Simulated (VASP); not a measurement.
Input of a VASP 6.6.1 run:

File INCAR:

```
SYSTEM = K
PREC = Accurate ; ENCUT = 520
EDIFF = 1E-6 ; ISMEAR = 0
SIGMA = 0.1 ; LREAL = .False.
LASPH = .True. ; NELM = 100
ALGO = Fast ; ISIF = 2
LWAVE = .False. ; LCHARG = .False.
GGA = PE ; NBANDS = 36
```

KPOINTS

```
Automatic mesh
0
Gamma
  6 6 6
  0 0 0
```

File POSCAR:

```
K
1.0
    6.8043000854     -0.1802623410      0.1827814839
   -3.2576869039      7.5871900557     -0.1915948928
   -0.2662788142     -3.4186185184      8.7185802250
K
6
Direct
    0.4576201989      0.7518686684      0.4064655848
    0.1242843574      0.0850261277      0.2396046019
    0.7909464087      0.4183306439      0.5737238582
    0.1238371687      0.0848129420      0.7397565739
    0.4573846968      0.7515888869      0.9065937057
    0.7911593421      0.4182708294      0.0735985674
```

Potentials or basis: VASP PAW PBE potentials, release 64 (K_sv).

Run with:

```bash
$ cat potpaw_PBE.64/K_sv/POTCAR > POTCAR
$ mpirun -np 1 vasp_std > vasp.out
```

Predict the pressure.

0.0 GPa.

What does it give for the band gap on the k mesh?

Zero (band 27 reaches 0.46 eV, above the bottom of band 28 at -0.59 eV).

The PBE single point behind this (6 atoms in its input) took 72 min of wall time on one MPI rank of Intel Xeon Platinum 8375C (Ice Lake). The host was shared with other jobs.
